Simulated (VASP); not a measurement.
# Sn (Fd-3m) in VASP: a series of runs

The runs below take Sn through relaxation of cell and atoms, single point, with LDA.

Program: VASP 6.6.1. These are calculated values, not measurements. Logs are shortened: lines on timing, memory, paths and dates and some standing lists are left out, and cuts for length are marked.

**1. The cell of the first run**

Symmetry: Fd-3m, No. 227, cubic system. The conventional cell has a = 6.467 Å, b = 6.467 Å, c = 6.467 Å, α = 90.00°, β = 90.00°, γ = 90.00°. Within 3.7 Å of Sn (site symmetry -43m) lie 4 Sn at 2.80 Å.

This isn't the form of Sn at room conditions, which is tetragonal (white tin).

**2. Relaxation of cell and atoms, LDA**

Contents of INCAR:

```
PREC = Accurate ; ENCUT = 500
EDIFF = 1E-7 ; ISMEAR = 1
SIGMA = 0.05 ; LREAL = False
LASPH = True ; NELM = 120
ALGO = Normal ; ISIF = 3
LWAVE = False ; LCHARG = False
GGA = CA ; IBRION = 2
NSW = 60 ; EDIFFG = -0.02
GGA_COMPAT = False ; NELMIN = 4
```

Contents of KPOINTS:

```
regular mesh
0
Gamma
  6 6 6
```

Contents of POSCAR:

```
Sn
1.0
    0.0000000000      3.2333428000      3.2333428000
    3.2333428000      0.0000000000      3.2333428000
    3.2333428000      3.2333428000      0.0000000000
Sn
2
Direct
    0.0000000000      0.0000000000      0.0000000000
    0.2500000000      0.2500000000      0.2500000000
```

Potentials or basis: VASP PAW LDA potentials, release 64 (Sn_d).

The run is started by

```sh
$ cat potpaw_LDA.64/Sn_d/POTCAR > POTCAR
$ mpirun -np 1 vasp_std > vasp.out
```

OUTCAR:

```text
PREC = Accurate
   ENCUT = 500
   EDIFF = 1E-7
   ISMEAR = 1
   LREAL = False
   LASPH = True
   NELM = 120
   ISIF = 3
   GGA = CA
   IBRION = 2
   NSW = 60
   EDIFFG = -0.02
   NELMIN = 4

 ion  position               nearest neighbor table
   1  0.000  0.000  0.000-   2 2.80   2 2.80   2 2.80   2 2.80
   2  0.250  0.250  0.250-   1 2.80   1 2.80   1 2.80   1 2.80

  LATTYP: Found a face centered cubic cell.
 ALAT       =     6.4666856000

  Lattice vectors:

 A1 = (   0.0000000000,   3.2333428000,   3.2333428000)
 A2 = (   3.2333428000,   0.0000000000,   3.2333428000)
 A3 = (   3.2333428000,   3.2333428000,   0.0000000000)

Analysis of symmetry for initial positions (statically):
=====================================================================
 Subroutine PRICEL returns:
 Original cell was already a primitive cell.

 Routine SETGRP: Setting up the symmetry group for a
 face centered cubic supercell.

 Subroutine GETGRP returns: Found 48 space group operations
 (whereof 24 operations were pure point group operations)
 out of a pool of 48 trial point group operations.

The static configuration has the point symmetry T_d .
 The point group associated with its full space group is O_h .

Analysis of symmetry for dynamics (positions and initial velocities):
=====================================================================
 Subroutine PRICEL returns:
 Original cell was already a primitive cell.

 Routine SETGRP: Setting up the symmetry group for a
 face centered cubic supercell.

 Subroutine GETGRP returns: Found 48 space group operations
 (whereof 24 operations were pure point group operations)
 out of a pool of 48 trial point group operations.

The dynamic configuration has the point symmetry T_d .
 The point group associated with its full space group is O_h .

 Subroutine INISYM returns: Found 48 space group operations
 (whereof 24 operations are pure point group operations),
 and found     1 'primitive' translations

----------------------------------------------------------------------------------------

                                     Primitive cell

  volume of cell :      67.6060

  direct lattice vectors                    reciprocal lattice vectors
     0.000000000  3.233342800  3.233342800    -0.154638723  0.154638723  0.154638723
     3.233342800  0.000000000  3.233342800     0.154638723 -0.154638723  0.154638723
     3.233342800  3.233342800  0.000000000     0.154638723  0.154638723 -0.154638723

  length of vectors
     4.572637240  4.572637240  4.572637240     0.267842124  0.267842124  0.267842124

  position of ions in fractional coordinates (direct lattice)
     0.000000000  0.000000000  0.000000000
     0.250000000  0.250000000  0.250000000

  ion indices of the primitive-cell ions
   primitive index   ion index
                 1           1
                 2           2

----------------------------------------------------------------------------------------

 KPOINTS: regular mesh

Automatic generation of k-mesh.
 Grid dimensions read from file:
 generate k-points for:    6    6    6

 Generating k-lattice:

  Cartesian coordinates                     Fractional coordinates (reciprocal lattice)
    -0.025773120  0.025773120  0.025773120     0.166666667  0.000000000  0.000000000
     0.025773120 -0.025773120  0.025773120     0.000000000  0.166666667  0.000000000
     0.025773120  0.025773120 -0.025773120     0.000000000  0.000000000  0.166666667

  Length of vectors
     0.044640354  0.044640354  0.044640354

[... 43 lines left out ...]
   NELM   =    120;   NELMIN=  4; NELMDL= -5     # of ELM steps
   EDIFF  = 0.1E-06   stopping-criterion for ELM
   LREAL  =      F    real-space projection
   EDIFFG = -.2E-01   stopping-criterion for IOM
   NSW    =     60    number of steps for IOM
   IBRION =      2    ionic relax: 0-MD 1-quasi-New 2-CG
   NFREE  =      1    steps in history (QN), initial steepest desc. (CG)
   ISIF   =      3    stress and relaxation
   ISYM   =      2    0-nonsym 1-usesym 2-fastsym
   POTIM  = 0.5000    time-step for ionic-motion
   TEBEG  =    0.0;   TEEND  =   0.0 temperature during run
   PSTRESS=    0.0 pullay stress
   NELECT =      28.0000    total number of electrons
   NUPDOWN=      -1.0000    fix difference up-down
   EMIN   =  10.00;   EMAX   =-10.00  energy-range for DOS
   EFERMI =   0.00;   METHOD = LEGACY
   ISMEAR =     1;   SIGMA  =   0.05  broadening in eV -4-tet -1-fermi 0-gaus
   EFERMI_NEDOS =   21; number of points for ismear=-14 and -15
   IALGO  =     38    algorithm
   IMIX   =      4    mixing-type and parameters
     AMIX     =   0.40;   BMIX     =  1.00
     AMIX_MAG =   1.60;   BMIX_MAG =  1.00
  volume/ion in A,a.u.               =      33.80       228.11
  Fermi-wavevector in a.u.,A,eV,Ry     =   1.220298  2.306028 20.260793  1.489126
  Thomas-Fermi vector in A             =   2.355520
   LORBIT       =      0    0 simple, 1 ext, 2 COOP (PROOUT), +10 PAW based schemes
   GGA     = CA    functional components
   LHFCALC =     F    Hartree Fock is set to
   AEXX    =    0.0000 exact exchange contribution
   IVDW    =     0    specifies the selected vdW correction
   LEPSILON=     F    determine dielectric tensor
   LRPA    =     F    only Hartree local field effects (RPA)
 conjugate gradient relaxation of ions
 non-spin polarized calculation
 Methfessel and Paxton  Order N= 1 SIGMA  =   0.05
  energy-cutoff  :      500.00
  volume of cell :       67.61
 maximum number of plane-waves:      1759
 NGX is ok and might be reduce to    36

--------------------------------------- Ionic step        1  -------------------------------------------

 number of electron      28.0000008 magnetization

 Free energy of the ion-electron system (eV)
  ---------------------------------------------------
  ext. energy  EPLUGINS =         0.00000000
  ---------------------------------------------------
  free energy    TOTEN  =        -8.90605449 eV

  energy without entropy =       -8.90579341  energy(sigma->0) =       -8.90596746

------------------------ aborting loop because EDIFF is reached ----------------------------------------

  FORCE on cell =-STRESS in cart. coord.  units (eV):
  Direction    XX          YY          ZZ          XY          YZ          ZX
  --------------------------------------------------------------------------------------
  -------------------------------------------------------------------------------------
  Total        0.0870785      0.0870785      0.0870785     -0.0000000      0.0000000     -0.0000000
  in kB        2.0636518      2.0636518      2.0636518     -0.0000000      0.0000000     -0.0000000
  external PRESSURE =       2.0636518 kB  Pullay stress =       0.0000000 kB

 VOLUME and BASIS-vectors are now :
 -----------------------------------------------------------------------------
  energy-cutoff  :      500.00
  volume of cell :       67.61
      direct lattice vectors                 reciprocal lattice vectors
     0.000000000  3.233342800  3.233342800    -0.154638723  0.154638723  0.154638723
     3.233342800  0.000000000  3.233342800     0.154638723 -0.154638723  0.154638723
     3.233342800  3.233342800  0.000000000     0.154638723  0.154638723 -0.154638723

 POSITION                                       TOTAL-FORCE (eV/Angst)
 -----------------------------------------------------------------------------------
      0.00000      0.00000      0.00000        -0.000000     -0.000000     -0.000000
      1.61667      1.61667      1.61667         0.000000      0.000000      0.000000
 -----------------------------------------------------------------------------------
    total drift:                                0.000000      0.000000      0.000000

  FREE ENERGIE OF THE ION-ELECTRON SYSTEM (eV)
  ---------------------------------------------------
  free  energy   TOTEN  =        -8.9060544905 eV

  energy  without entropy=       -8.9057934054  energy(sigma->0) =       -8.90596746

--------------------------------------- Ionic step        2  -------------------------------------------

 number of electron      28.0000005 magnetization

 Free energy of the ion-electron system (eV)
  ---------------------------------------------------
  ext. energy  EPLUGINS =         0.00000000
  ---------------------------------------------------
  free energy    TOTEN  =        -8.90624886 eV

  energy without entropy =       -8.90598774  energy(sigma->0) =       -8.90616182

 E-fermi :   5.3247     XC(G=0):  -9.2095

 val. band max:        5.3246906366   @ k =   0.5000   0.0000   0.0000
 cond. band min:       5.4985676999   @ k =   0.3333   0.0000   0.0000
 fundamental gap:      0.1738770633
 Fermi energy:         5.3246913171

 k-point     1 :       0.0000    0.0000    0.0000
  band No.  band energies     occupation
      1     -16.2003      2.00000
      2     -16.2003      2.00000
      3     -16.2003      2.00000
      4     -16.1384      2.00000
      5     -16.1384      2.00000
      6     -15.8225      2.00000
[... 313 lines left out ...]
      5     -15.9778      2.00000
      6     -15.9778      2.00000
[... 10 lines left out ...]
     17      10.7385      0.00000
     18      10.7385      0.00000

------------------------ aborting loop because EDIFF is reached ----------------------------------------

  FORCE on cell =-STRESS in cart. coord.  units (eV):
  Direction    XX          YY          ZZ          XY          YZ          ZX
  --------------------------------------------------------------------------------------
  -------------------------------------------------------------------------------------
  Total       -0.0308616     -0.0308616     -0.0308616     -0.0000000      0.0000000     -0.0000000
  in kB       -0.7267922     -0.7267922     -0.7267922     -0.0000000      0.0000000     -0.0000000
  external PRESSURE =      -0.7267922 kB  Pullay stress =       0.0000000 kB

 VOLUME and BASIS-vectors are now :
 -----------------------------------------------------------------------------
  energy-cutoff  :      500.00
  volume of cell :       68.03
      direct lattice vectors                 reciprocal lattice vectors
    -0.000000000  3.240134274  3.240134274    -0.154314592  0.154314592  0.154314592
     3.240134274  0.000000000  3.240134274     0.154314592 -0.154314592  0.154314592
     3.240134274  3.240134274 -0.000000000     0.154314592  0.154314592 -0.154314592

 POSITION                                       TOTAL-FORCE (eV/Angst)
 -----------------------------------------------------------------------------------
      6.48027      6.48027      6.48027        -0.000000     -0.000000     -0.000000
      1.62007      1.62007      1.62007         0.000000      0.000000      0.000000
 -----------------------------------------------------------------------------------
    total drift:                                0.000000      0.000000      0.000000

  FREE ENERGIE OF THE ION-ELECTRON SYSTEM (eV)
  ---------------------------------------------------
  free  energy   TOTEN  =        -8.9062488566 eV

  energy  without entropy=       -8.9059877353  energy(sigma->0) =       -8.90616182

 reached required accuracy - stopping structural energy minimisation
```

Run time: 22 s. Hardware: 1 thread of Intel Xeon 8481C, shared host; peak memory 0.17 GiB.

Results:

* Free energy: -8.9062 eV
* Relaxed volume: 34.02 Å³/atom
* Relaxed cell: a = 4.582 Å, b = 4.582 Å, c = 4.582 Å, α = 60.00°, β = 60.00°, γ = 60.00°
* Space group after relaxing (to 0.1 Å): Fd-3m (No. 227)
* Energy gained by relaxing: 0.1 meV/atom
* Ionic steps: 2
* Pressure after relaxing: -0.1 GPa
* Band gap on the k mesh: zero (bands 14 and 15 overlap by 0.18 eV)

The path:
```tsv
step	energy change (eV)	largest force (eV/Å)	pressure (GPa)	volume (Å³)
1	0.0000	0.0000	0.21	67.61
2	-0.0002	0.0000	-0.07	68.03
```

Final structure:
```
CELL_PARAMETERS angstrom
0.00000 3.24013 3.24013
3.24013 0.00000 3.24013
3.24013 3.24013 0.00000
ATOMIC_POSITIONS crystal
Sn 0.00000 0.00000 0.00000
Sn 0.25000 0.25000 0.25000
```

Caveat: spin-orbit coupling is left out, which moves the levels of the heavy elements.

**3. Single point, LDA**

This run uses another cell than the first one, of 33.95 Å³/atom.

Contents of INCAR:

```
SYSTEM = Sn
PREC     = Accurate       ! precision mode
ENCUT    = 500            ! plane-wave cutoff, eV
EDIFF    = 1E-6           ! SCF threshold, eV
ISMEAR   = 1              ! smearing method
SIGMA    = 0.05           ! smearing width, eV
LREAL    = .False.        ! projectors in reciprocal space
LASPH    = .True.         ! aspherical terms in the spheres
NELM     = 120            ! most SCF steps
ALGO     = Normal         ! electronic algorithm
ISIF     = 2              ! what is computed and relaxed
LWAVE    = .False.        ! write WAVECAR
LCHARG   = .True.         ! write CHGCAR
GGA      = CA             ! functional
LELF     = .True.         ! ELF
LVHAR    = .True.       
NBANDS   = 21             ! bands
GGA_COMPAT= .False.
```

Contents of KPOINTS:

```
regular mesh
0
Gamma
  6 6 6
  0 0 0
```

Contents of POSCAR:

```
Sn
1.0
    0.0000000000      3.2379165351      3.2379165351
    3.2379165351      0.0000000000      3.2379165351
    3.2379165351      3.2379165351      0.0000000000
Sn
2
Direct
    0.0000000000      0.0000000000      0.0000000000
    0.2500000000      0.2500000000      0.2500000000
```

Potentials or basis: VASP PAW LDA potentials, release 64 (Sn_d).

The run is started by

```sh
$ cat potpaw_LDA.64/Sn_d/POTCAR > POTCAR
$ mpirun -np 1 vasp_std > vasp.out
```

Run time: 17 s. Hardware: 1 thread of Intel Xeon (Emerald Rapids), shared host; peak memory 0.17 GiB.

The run converged. Its results:

- Free energy: -8.9063 eV
- Pressure: 0.0 GPa
- Band gap on the k mesh: zero (bands 14 and 15 overlap by 0.18 eV)

Levels at points of the mesh, in eV from the Fermi level:
```tsv
k point	band 11	band 12	band 13	band 14	band 15	band 16	band 17	band 18
(0.00, 0.00, 0.00)	-10.60	-0.66	0.18	0.18	0.18	2.24	2.24	2.24
(0.50, 0.00, 0.00)	-8.97	-6.27	-1.04	-1.04	0.00	3.31	3.31	5.61
(0.50, 0.50, 0.00)	-7.49	-7.49	-2.39	-2.39	0.84	0.84	7.78	7.78
```

Caveat: spin-orbit coupling is left out, which moves the levels of the heavy elements.

The gap in the log of VASP goes by the Fermi energy; the results here count the filled bands.